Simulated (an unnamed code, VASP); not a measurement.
# One calculation of BiB2Sb, two programs

INCAR

```
SYSTEM = BiB2Sb
ALGO     = Normal         ! electronic algorithm
EDIFF    = 1E-7           ! SCF threshold, eV
ENCUT    = 520            ! plane-wave cutoff, eV
GGA      = PE             ! functional
ISIF     = 2              ! what is computed and relaxed
ISMEAR   = 0              ! smearing method
LASPH    = .True.         ! aspherical terms in the spheres
LCHARG   = .False.        ! write CHGCAR
LREAL    = .False.        ! projectors in reciprocal space
LWAVE    = .False.        ! write WAVECAR
NBANDS   = 21             ! bands
NELM     = 80             ! most SCF steps
PREC     = Accurate       ! precision mode
SIGMA    = 0.01           ! smearing width, eV
```

Contents of KPOINTS:

```
k-points
0
Gamma
  6 6 4
  0 0 0
```

File POSCAR:

```
BiB2Sb
1.0
    3.7350601208      0.0000000000      0.0000000000
    0.0000000000      3.7350601208      0.0000000000
    0.0000000000      0.0000000000      5.2803633523
Sb B Bi
1 2 1
Direct
    0.0000000000      0.0000000000      0.0000000000
    0.0000000000      0.5000000000      0.7619823684
    0.5000000000      0.0000000000      0.2380176316
    0.5000000000      0.5000000000      0.5000000000
```

Input for the unnamed code:

```yaml
crystal:
  lattice:
    - [3.7350601208, 0.0, 0.0]
    - [0.0, 3.7350601208, 0.0]
    - [0.0, 0.0, 5.2803633523]
  atoms:
    - { symbol: Sb, position: [0.0, 0.0, 0.0] }
    - { symbol: B, position: [0.0, 0.5, 0.7619823684] }
    - { symbol: Bi, position: [0.5, 0.5, 0.5] }
    - { symbol: B, position: [0.5, 0.0, 0.2380176316] }
kpoints:
  mp_grid: { grid: [6, 6, 4] }
hamiltonian:
  xc: pbe
scf:
  occupations: { method: fixed }
  n_extra_bands: 5
output:
  forces: true
  stress: true
  eigenvalues: true
```

Alike in both runs: task single point; functional PBE; k mesh 6 × 6 × 4; no spin polarisation.

```csv
,VASP,unnamed code
version,VASP 6.6.1,unnamed code
potentials or method,"VASP PAW PBE potentials, release 64 (Sb, B, Bi_d)","plane waves, PAW"
plane-wave cutoff (eV),520,420
occupations,"gaussian, width 0.01 eV",fixed
valence electrons in the cell,26,36
```

```tsv
	VASP	unnamed code	unnamed code less VASP
gap on the k mesh at the Fermi level (eV)	0.61	0.61	+0.006
pressure (GPa)	6.3	6.1	-0.24
rms of the force components (eV/Å)	0.027	0.003	-0.0237
```

VASP's potentials hold 26 valence electrons a cell and the unnamed code's 36, so a difference there can come from the potentials and not from the codes.

Neither program's run includes spin-orbit coupling.

Time and hardware:

- unnamed code: 2.8 s of wall time on 2 threads of an Arm Neoverse V1, started by `dft run input.yaml --threads 2 --pin off --max-ram 2764MiB --backend cpu --events-out ev --progress --plain --runs-dir out`.

Each time is that of a single run on a host shared with other jobs, which can slow it. A time includes anything else that the run computed. The unnamed code was a development build.
